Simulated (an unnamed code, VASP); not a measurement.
# Sc2B2Sb in VASP and in the unnamed code

```
Sc B Sb
1.0
     4.11597    0.00000    0.00000
    -2.05799    3.56454    0.00000
     0.00000    0.00000    6.02442
Sc B Sb
2 2 1
Direct
  0.33333 0.66667 0.50000
  0.66667 0.33333 0.50000
  0.00000 0.00000 0.66004
  0.00000 0.00000 0.33996
  0.00000 0.00000 0.00000
```

Alike in both runs: task single point; functional PBE; k mesh 6 × 6 × 4; occupations gaussian, width 0.1 eV; no spin polarisation.

|  | VASP | unnamed code |
| --- | --- | --- |
| version | VASP 6.6.1 | unnamed code |
| potentials or method | VASP PAW PBE potentials, release 64 (Sc_sv, B, Sb) | scalar-relativistic, plane waves, PAW |
| plane-wave cutoff (eV) | 520 | 420 |
| valence electrons in the cell | 33 | 43 |

|  | VASP | unnamed code | unnamed code less VASP |
| --- | --- | --- | --- |
| gap on the k mesh at the Fermi level (eV) | none | none | - |
| pressure (GPa) | 9.5 | 8.9 | -0.58 |
| traceless stress, the component that is largest in VASP (GPa) | -0.21 | -0.48 | -0.263 |
| rms of the force components (eV/Å) | 1.442 | 1.405 | -0.0365 |

Atom by atom the forces differ by 0.036 eV/Å (rms over components). A gap of «none» marks a metal or a gap that the smearing closes. VASP's potentials hold 33 valence electrons a cell and the unnamed code's 43, so a difference there can come from the potentials and not from the codes.

Spin-orbit coupling is off throughout.

Time and hardware:

- unnamed code: 3.2 s of wall time on 1 thread of an Arm Neoverse V2, started by `dft run input.yaml --threads 1 --pin off --max-ram 2560MiB --backend cpu --events-out ev --progress --plain --runs-dir out`.

Each run was timed once on a shared host, so it is rough. A time includes anything else that the run computed. The unnamed code was a development build.
